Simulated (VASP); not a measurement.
# MnB5 (F-43m) in VASP: single point with PBE

Aim: the single point of MnB5 with PBE.

Everything below comes from runs of VASP 6.6.1. Logs are shortened: lines on timing, memory, paths and dates and some standing lists are left out, and cuts for length are marked.

### Step 1. The cell of the first run

The structure is cubic, space group F-43m (No. 216). The conventional cell has a = 6.811 Å, b = 6.811 Å, c = 6.811 Å, α = 90.00°, β = 90.00°, γ = 90.00°. Mn (site symmetry -43m) has 4 B at 1.89 Å within 2.5 Å. B (site symmetry 3m) has 3 B at 1.73 Å and 1 Mn at 1.89 Å within 2.3 Å. B (site symmetry -43m) has 12 B at 2.78 Å and 6 Mn at 3.41 Å within 3.7 Å.

The cell was generated, and may not be a known phase.

### Step 2. Single point, PBE, collinear spin, ferromagnetic start

File INCAR:

```
PREC = Accurate ; ENCUT = 500
EDIFF = 1E-6 ; ISMEAR = 0
SIGMA = 0.2 ; LREAL = F
LASPH = T ; NELM = 200
ALGO = Normal ; ISIF = 2
LWAVE = F ; LCHARG = F
ISPIN = 2 ; MAGMOM = 4 0 0 0 0 0
LORBIT = 11 ; LMAXMIX = 4
GGA = PE ; NBANDS = 27
GGA_COMPAT = F
```

File KPOINTS:

```
regular mesh
0
Gamma
  5 5 5
```

File POSCAR:

```
MnB5
1.0
    0.0000000000      3.4054950906      3.4054950906
    3.4054950906      0.0000000000      3.4054950906
    3.4054950906      3.4054950906      0.0000000000
Mn B
1 5
Direct
    0.2500000000      0.2500000000      0.2500000000
    0.4099720928      0.4099720928      0.4099720928
    0.4099720928      0.4099720928      0.7700837217
    0.4099720928      0.7700837217      0.4099720928
    0.7700837217      0.4099720928      0.4099720928
    0.7500000000      0.7500000000      0.7500000000
```

Potentials or basis: VASP PAW PBE potentials, release 64 (Mn_pv, B).

On the command line:

```
cat potpaw_PBE.64/Mn_pv/POTCAR potpaw_PBE.64/B/POTCAR > POTCAR
mpirun -np 1 vasp_std > vasp.out
```

OUTCAR:

```text
PREC = Accurate
   ENCUT = 500
   EDIFF = 1E-6
   ISMEAR = 0
   LREAL = F
   LASPH = T
   NELM = 200
   ISIF = 2
   ISPIN = 2
   LORBIT = 11
   GGA = PE

 ion  position               nearest neighbor table
   1  0.250  0.250  0.250-   3 1.89   4 1.89   5 1.89   2 1.89
   2  0.410  0.410  0.410-   3 1.73   4 1.73   5 1.73   1 1.89
   3  0.410  0.410  0.770-   2 1.73   4 1.73   5 1.73   1 1.89
   4  0.410  0.770  0.410-   2 1.73   3 1.73   5 1.73   1 1.89
   5  0.770  0.410  0.410-   2 1.73   3 1.73   4 1.73   1 1.89
   6  0.750  0.750  0.750-

  LATTYP: Found a face centered cubic cell.
 ALAT       =     6.8109901812

  Lattice vectors:

 A1 = (   0.0000000000,   3.4054950906,   3.4054950906)
 A2 = (   3.4054950906,   0.0000000000,   3.4054950906)
 A3 = (   3.4054950906,   3.4054950906,   0.0000000000)

Analysis of symmetry for initial positions (statically):
=====================================================================
 Subroutine PRICEL returns:
 Original cell was already a primitive cell.

 Routine SETGRP: Setting up the symmetry group for a
 face centered cubic supercell.

 Subroutine GETGRP returns: Found 24 space group operations
 (whereof 24 operations were pure point group operations)
 out of a pool of 48 trial point group operations.

The static configuration has the point symmetry T_d .

Analysis of symmetry for dynamics (positions and initial velocities):
=====================================================================
 Subroutine PRICEL returns:
 Original cell was already a primitive cell.

 Routine SETGRP: Setting up the symmetry group for a
 face centered cubic supercell.

 Subroutine GETGRP returns: Found 24 space group operations
 (whereof 24 operations were pure point group operations)
 out of a pool of 48 trial point group operations.

The dynamic configuration has the point symmetry T_d .

Analysis of structural, dynamic, and magnetic symmetry:
=====================================================================
 Subroutine PRICEL returns:
 Original cell was already a primitive cell.

 Routine SETGRP: Setting up the symmetry group for a
 face centered cubic supercell.

 Subroutine GETGRP returns: Found 24 space group operations
 (whereof 24 operations were pure point group operations)
 out of a pool of 48 trial point group operations.

The overall configuration has the point symmetry T_d .

 Subroutine INISYM returns: Found 24 space group operations
 (whereof 24 operations are pure point group operations),
 and found     1 'primitive' translations

----------------------------------------------------------------------------------------

                                     Primitive cell

  volume of cell :      78.9898

  direct lattice vectors                    reciprocal lattice vectors
     0.000000000  3.405495091  3.405495091    -0.146821530  0.146821530  0.146821530
     3.405495091  0.000000000  3.405495091     0.146821530 -0.146821530  0.146821530
     3.405495091  3.405495091  0.000000000     0.146821530  0.146821530 -0.146821530

  length of vectors
     4.816097344  4.816097344  4.816097344     0.254302350  0.254302350  0.254302350

  position of ions in fractional coordinates (direct lattice)
     0.250000000  0.250000000  0.250000000
     0.409972093  0.409972093  0.409972093
     0.409972093  0.409972093  0.770083722
     0.409972093  0.770083722  0.409972093
     0.770083722  0.409972093  0.409972093
     0.750000000  0.750000000  0.750000000

  ion indices of the primitive-cell ions
   primitive index   ion index
                 1           1
                 2           2
                 3           3
                 4           4
                 5           5
                 6           6

----------------------------------------------------------------------------------------

 KPOINTS: regular mesh

Automatic generation of k-mesh.
 Grid dimensions read from file:
 generate k-points for:    5    5    5

 Generating k-lattice:

  Cartesian coordinates                     Fractional coordinates (reciprocal lattice)
    -0.029364306  0.029364306  0.029364306     0.200000000  0.000000000  0.000000000
     0.029364306 -0.029364306  0.029364306     0.000000000  0.200000000  0.000000000
     0.029364306  0.029364306 -0.029364306     0.000000000  0.000000000  0.200000000

  Length of vectors
     0.050860470  0.050860470  0.050860470

  Shift w.r.t. Gamma in fractional coordinates (k-lattice)
     0.000000000  0.000000000  0.000000000

 Subroutine IBZKPT returns following result:
 ===========================================

 Found     10 irreducible k-points:

 Following reciprocal coordinates:
            Coordinates               Weight
  0.000000  0.000000  0.000000      1.000000
  0.200000  0.000000  0.000000      8.000000
  0.400000  0.000000  0.000000      8.000000
  0.200000  0.200000  0.000000      6.000000
  0.400000  0.200000  0.000000     24.000000
 -0.400000  0.200000  0.000000     24.000000
 -0.200000  0.200000  0.000000     12.000000
  0.400000  0.400000  0.000000      6.000000
 -0.400000  0.400000  0.000000     12.000000
 -0.400000  0.400000  0.200000     24.000000
   k-points           NKPTS =     10   k-points in BZ     NKDIM =     10   number of bands    NBANDS=     27
   number of dos      NEDOS =    301   number of ions     NIONS =      6
   total plane-waves  NPLWV =  46656
   dimension x,y,z NGX =    36 NGY =   36 NGZ =   36
   dimension x,y,z NGXF=    72 NGYF=   72 NGZF=   72
   ions per type =               1   5
   NGX,Y,Z   is equivalent  to a cutoff of  12.43, 12.43, 12.43 a.u.
   NGXF,Y,Z  is equivalent  to a cutoff of  24.85, 24.85, 24.85 a.u.
 SYSTEM =  unknown system
   PREC   = accura    normal or accurate (medium, high low for compatibility)
   ISTART =      0    job   : 0-new  1-cont  2-samecut
   ICHARG =      2    charge: 1-file 2-atom 10-const
   ISPIN  =      2    spin polarized calculation?
   LNONCOLLINEAR =      F non collinear calculations
   LSORBIT =      F    spin-orbit coupling
   LASPH  =      T    aspherical Exc in radial PAW
   ENCUT  =  500.0 eV  36.75 Ry    6.06 a.u.   8.78  8.78  8.78*2*pi/ulx,y,z
   NELM   =    200;   NELMIN=  2; NELMDL= -5     # of ELM steps
   EDIFF  = 0.1E-05   stopping-criterion for ELM
   LREAL  =      F    real-space projection
   EDIFFG = 0.1E-04   stopping-criterion for IOM
   NSW    =      0    number of steps for IOM
   IBRION =     -1    ionic relax: 0-MD 1-quasi-New 2-CG
   NFREE  =      0    steps in history (QN), initial steepest desc. (CG)
   ISIF   =      2    stress and relaxation
   ISYM   =      2    0-nonsym 1-usesym 2-fastsym
   POTIM  = 0.5000    time-step for ionic-motion
   TEBEG  =    0.0;   TEEND  =   0.0 temperature during run
   PSTRESS=    0.0 pullay stress
   NELECT =      28.0000    total number of electrons
   NUPDOWN=      -1.0000    fix difference up-down
   EMIN   =  10.00;   EMAX   =-10.00  energy-range for DOS
   EFERMI =   0.00;   METHOD = LEGACY
   ISMEAR =     0;   SIGMA  =   0.20  broadening in eV -4-tet -1-fermi 0-gaus
   EFERMI_NEDOS =   21; number of points for ismear=-14 and -15
   IALGO  =     38    algorithm
   IMIX   =      4    mixing-type and parameters
     AMIX     =   0.40;   BMIX     =  1.00
     AMIX_MAG =   1.60;   BMIX_MAG =  1.00
  volume/ion in A,a.u.               =      13.16        88.84
  Fermi-wavevector in a.u.,A,eV,Ry     =   1.158610  2.189455 18.264148  1.342377
  Thomas-Fermi vector in A             =   2.295210
   LORBIT       =     11    0 simple, 1 ext, 2 COOP (PROOUT), +10 PAW based schemes
   GGA     = PE    functional components
   LHFCALC =     F    Hartree Fock is set to
   AEXX    =    0.0000 exact exchange contribution
   IVDW    =     0    specifies the selected vdW correction
   LEPSILON=     F    determine dielectric tensor
   LRPA    =     F    only Hartree local field effects (RPA)
 spin polarized calculation
 Gauss-broadening in eV      SIGMA  =   0.20
  energy-cutoff  :      500.00
  volume of cell :       78.99
 maximum number of plane-waves:      2018
   NGX = 17   NGY = 17   NGZ = 17

 number of electron      28.0000001 magnetization      -0.1049279

 number of electron      27.9999999 magnetization       0.0010179

 Free energy of the ion-electron system (eV)
  ---------------------------------------------------
  ext. energy  EPLUGINS =         0.00000000
  ---------------------------------------------------
  free energy    TOTEN  =       -32.33337070 eV

  energy without entropy =      -32.31945535  energy(sigma->0) =      -32.32641302

 E-fermi :   2.0538     XC(G=0):  -9.5601

 val. band max:        1.7871074371   @ k =  -0.4000   0.4000   0.2000
 cond. band min:       2.2761966384   @ k =  -0.4000   0.4000   0.2000
 fundamental gap:      0.4890892013
 Fermi energy:         2.0538442140

 spin component 1

 k-point     1 :       0.0000    0.0000    0.0000
  band No.  band energies     occupation
      1     -45.2425      1.00000
      2     -45.2425      1.00000
      3     -45.2425      1.00000
      4     -10.5947      1.00000
      5      -3.7530      1.00000
      6      -2.4484      1.00000
[... 18 lines left out ...]
     25      11.9414      0.00000
     26      11.9414      0.00000

 k-point     2 :       0.2000    0.0000    0.0000
  band No.  band energies     occupation
      1     -45.2426      1.00000
      2     -45.2426      1.00000
      3     -45.2426      1.00000
      4     -10.5015      1.00000
      5      -4.2373      1.00000
      6      -2.5147      1.00000
[... 18 lines left out ...]
     25      11.4836      0.00000
[... 202 lines left out ...]
     25      10.9344      0.00000
     26      11.5135      0.00000

 k-point    10 :      -0.4000    0.4000    0.2000
  band No.  band energies     occupation
      1     -45.2427      1.00000
      2     -45.2426      1.00000
      3     -45.2426      1.00000
      4     -10.2378      1.00000
      5      -4.7269      1.00000
      6      -3.7782      1.00000
[... 18 lines left out ...]
     25      11.0160      0.00000
     26      11.5092      0.00000
 Fermi energy:         2.0538442140

 spin component 2

 k-point     1 :       0.0000    0.0000    0.0000
  band No.  band energies     occupation
      1     -45.2378      1.00000
      2     -45.2378      1.00000
      3     -45.2378      1.00000
      4     -10.5956      1.00000
      5      -3.7534      1.00000
      6      -2.4491      1.00000
[... 18 lines left out ...]
     25      11.9399      0.00000
     26      11.9399      0.00000

 k-point     2 :       0.2000    0.0000    0.0000
  band No.  band energies     occupation
      1     -45.2379      1.00000
      2     -45.2379      1.00000
      3     -45.2379      1.00000
      4     -10.5024      1.00000
      5      -4.2380      1.00000
      6      -2.5154      1.00000
[... 18 lines left out ...]
     25      11.4827      0.00000
[... 202 lines left out ...]
     25      10.9340      0.00000
     26      11.5130      0.00000

 k-point    10 :      -0.4000    0.4000    0.2000
  band No.  band energies     occupation
      1     -45.2380      1.00000
      2     -45.2379      1.00000
      3     -45.2379      1.00000
      4     -10.2386      1.00000
      5      -4.7277      1.00000
      6      -3.7790      1.00000
[... 18 lines left out ...]
     25      11.0153      0.00000
     26      11.5087      0.00000
 [bands above 26 left out]

------------------------ aborting loop because EDIFF is reached ----------------------------------------

  FORCE on cell =-STRESS in cart. coord.  units (eV):
  Direction    XX          YY          ZZ          XY          YZ          ZX
  --------------------------------------------------------------------------------------
  -------------------------------------------------------------------------------------
  Total        0.0655724      0.0655724      0.0655724      0.0000000      0.0000000      0.0000000
  in kB        1.3300290      1.3300290      1.3300290      0.0000000      0.0000000      0.0000000
  external PRESSURE =       1.3300290 kB  Pullay stress =       0.0000000 kB

 VOLUME and BASIS-vectors are now :
 -----------------------------------------------------------------------------
  energy-cutoff  :      500.00
  volume of cell :       78.99
      direct lattice vectors                 reciprocal lattice vectors
     0.000000000  3.405495091  3.405495091    -0.146821530  0.146821530  0.146821530
     3.405495091  0.000000000  3.405495091     0.146821530 -0.146821530  0.146821530
     3.405495091  3.405495091  0.000000000     0.146821530  0.146821530 -0.146821530

 POSITION                                       TOTAL-FORCE (eV/Angst)
 -----------------------------------------------------------------------------------
      1.70275      1.70275      1.70275        -0.000000      0.000000     -0.000000
      2.79232      2.79232      2.79232        -0.005476     -0.005476     -0.005476
      4.01867      4.01867      2.79232         0.005476      0.005476     -0.005476
      4.01867      2.79232      4.01867         0.005476     -0.005476      0.005476
      2.79232      4.01867      4.01867        -0.005476      0.005476      0.005476
      5.10824      5.10824      5.10824        -0.000000      0.000000     -0.000000
 -----------------------------------------------------------------------------------
    total drift:                               -0.000003     -0.000003     -0.000002

  FREE ENERGIE OF THE ION-ELECTRON SYSTEM (eV)
  ---------------------------------------------------
  free  energy   TOTEN  =       -32.3333706954 eV

  energy  without entropy=      -32.3194553544  energy(sigma->0) =      -32.32641302

 total charge

# of ion       s       p       d       tot
------------------------------------------
    1        0.503   6.343   5.348  12.194
    2        0.755   1.148   0.000   1.904
    3        0.755   1.148   0.000   1.904
    4        0.755   1.148   0.000   1.904
    5        0.755   1.148   0.000   1.904
    6        0.992   0.314   0.000   1.306
--------------------------------------------------
tot          4.517  11.250   5.348  21.115

 magnetization (x)

# of ion       s       p       d       tot
------------------------------------------
    1        0.000  -0.000   0.004   0.004
    2       -0.000  -0.000   0.000  -0.000
    3       -0.000  -0.000   0.000  -0.000
    4       -0.000  -0.000   0.000  -0.000
    5       -0.000  -0.000   0.000  -0.000
    6       -0.000  -0.000   0.000  -0.000
--------------------------------------------------
tot         -0.000  -0.002   0.004   0.002
```

Wall time 79 s (1 thread of Intel Xeon 8481C, shared host); peak memory 0.23 GiB.

Results:

| Property | Result |
| --- | --- |
| Free energy | -32.3334 eV |
| Pressure | 0.1 GPa |
| Largest force | 0.009 eV/Å |
| Band gap on the k mesh | 0.49 eV |
| Net moment | 0.00 μB per cell |
| Valence electrons inside the program's atomic spheres | Mn 12.19; B 1.90, 1.31 (each value once) |

Forces on the atoms (eV/Å):
```
Mn   0.000  0.000  0.000
B   -0.005 -0.005 -0.005
B    0.005  0.005 -0.005
B    0.005 -0.005  0.005
B   -0.005  0.005  0.005
B    0.000  0.000  0.000
```

Caveat: the moments typed at the start vanished in this run; an odd mesh through Γ misses points on the zone boundary, where band edges can lie.
